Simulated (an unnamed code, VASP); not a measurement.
# Two plane-wave programs on CoSi

```
CELL_PARAMETERS angstrom
2.78133 0.00000 0.00000
0.00000 2.78133 0.00000
0.00000 0.00000 2.78133
ATOMIC_POSITIONS crystal
Co 0.00000 0.00000 0.00000
Si 0.50000 0.50000 0.50000
```

Alike in both runs: task single point; functional PBE; k mesh 6 × 6 × 6; occupations gaussian, width 0.1 eV; collinear spin.

```csv
,VASP,unnamed code
version,VASP 6.6.1,unnamed code
potentials or method,"VASP PAW PBE potentials, release 64 (Co, Si)","scalar-relativistic, plane waves, PAW"
plane-wave cutoff (eV),600,420
valence electrons in the cell,13,21
```

|  | VASP | unnamed code | unnamed code less VASP |
| --- | --- | --- | --- |
| gap on the k mesh at the Fermi level (eV) | none | none | - |
| pressure (GPa) | 1.1 | 1.1 | -0.01 |
| net moment per atom (μB) | 0.36 | 0.36 | 0.000 |
| size of the moment on the site where the two differ most (μB) | 0.73 | 0.74 | +0.012 |

Site moments also hang on the region over which each program counts them. A gap of «none» marks a metal or a gap that the smearing closes. VASP's potentials hold 13 valence electrons a cell and the unnamed code's 21, so a difference there can come from the potentials and not from the codes.

The k mesh is coarse, so the values compare programs but aren't converged.

Run times:

|  | VASP | unnamed code |
| --- | --- | --- |
| wall time | not given | 1.6 s |
| run on | 1 core | 1 thread |
| processor | Intel Xeon 6975P-C (Granite Rapids) | Arm Neoverse V1 |
| launch command | `mpirun -np 1 vasp_std > vasp.out` | `dft run input.yaml --threads 1 --pin off --max-ram 2560MiB --backend cpu --events-out ev --progress --plain --runs-dir out` |

Each run was timed once on a host shared with other jobs, which can slow it. A time includes anything else that the run computed. The unnamed code was a development build. These times show the scale of the cost.
